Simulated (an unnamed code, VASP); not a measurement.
## One calculation of SiHgRh, two programs

INCAR

```
SYSTEM = SiHgRh
PREC = Accurate
ENCUT = 520
EDIFF = 1E-6
ISMEAR = 0
SIGMA = 0.1
LREAL = .FALSE.
LASPH = .TRUE.
NELM = 80
ALGO = Fast
ISIF = 2
LWAVE = .FALSE.
LCHARG = .FALSE.
GGA = PE
NBANDS = 22
```

The input KPOINTS:

```
Automatic mesh
0
G
  6 6 4
  0 0 0
```

POSCAR

```
SiHgRh
1.0
    3.9009446300      0.0000000000      0.0000000000
   -1.9504723200      3.3783171500      0.0000000000
    0.0000000000      0.0000000000      3.8246185700
Si Hg Rh
1 1 1
Direct
    0.3333333300      0.6666666700      0.5000000000
    0.0000000000      0.0000000000      0.5000000000
    0.6666666700      0.3333333300      0.0000000000
```

Input for the unnamed code:

```yaml
crystal:
  lattice:
    - [3.90094463, 0.0, 0.0]
    - [-1.95047232, 3.37831715, 0.0]
    - [0.0, 0.0, 3.82461857]
  atoms:
    - { symbol: Si, position: [0.33333333, 0.66666667, 0.5] }
    - { symbol: Hg, position: [0.0, 0.0, 0.5] }
    - { symbol: Rh, position: [0.66666667, 0.33333333, 0.0] }
basis:
  ecutwfc: 420
kpoints:
  mp_grid: { grid: [6, 6, 4] }
hamiltonian:
  xc: pbe
scf:
  occupations: { method: gaussian, width: 0.1 }
  lower_state_search: "off"
output:
  forces: true
  stress: true
  eigenvalues: true
```

Change from the starting cell: species swapped into the CeNiAs type (P-6m2, No. 187).

Alike in both runs: task single point; functional PBE; k mesh 6 × 6 × 4; occupations gaussian, width 0.1 eV; no spin polarisation.

```csv
,VASP,unnamed code
version,VASP 6.6.1,unnamed code
potentials or method,"VASP PAW PBE potentials, release 64 (Si, Hg, Rh_pv)","scalar-relativistic, plane waves, PAW"
plane-wave cutoff (eV),520,420
valence electrons in the cell,31,41
```

The unnamed code gave:

- gap on the k mesh at the Fermi level (eV): none
- pressure (GPa): 15.6
- traceless stress, the component that is largest in VASP (GPa): -29.26

What did VASP give for the same quantities?

gap on the k mesh at the Fermi level (eV): none; pressure (GPa): 16.6; traceless stress, the component that is largest in VASP (GPa): -29.72.

A gap of «none» marks a metal or a gap that the smearing closes. VASP's potentials hold 31 valence electrons a cell and the unnamed code's 41, so a difference there can come from the potentials and not from the codes.

The k mesh is coarse, so the values compare programs but aren't converged. Neither program's run includes spin-orbit coupling.

How long it took:

- unnamed code: 2.5 s of wall time on 1 thread of an Arm Neoverse V2, started by `dft run input.yaml --threads 1 --pin off --max-ram 2560MiB --backend cpu --events-out ev --progress --plain --runs-dir out`.

Each time is that of a single run on a shared host, so it is rough. A run may also have computed things that aren't shown. The unnamed code was a development build.
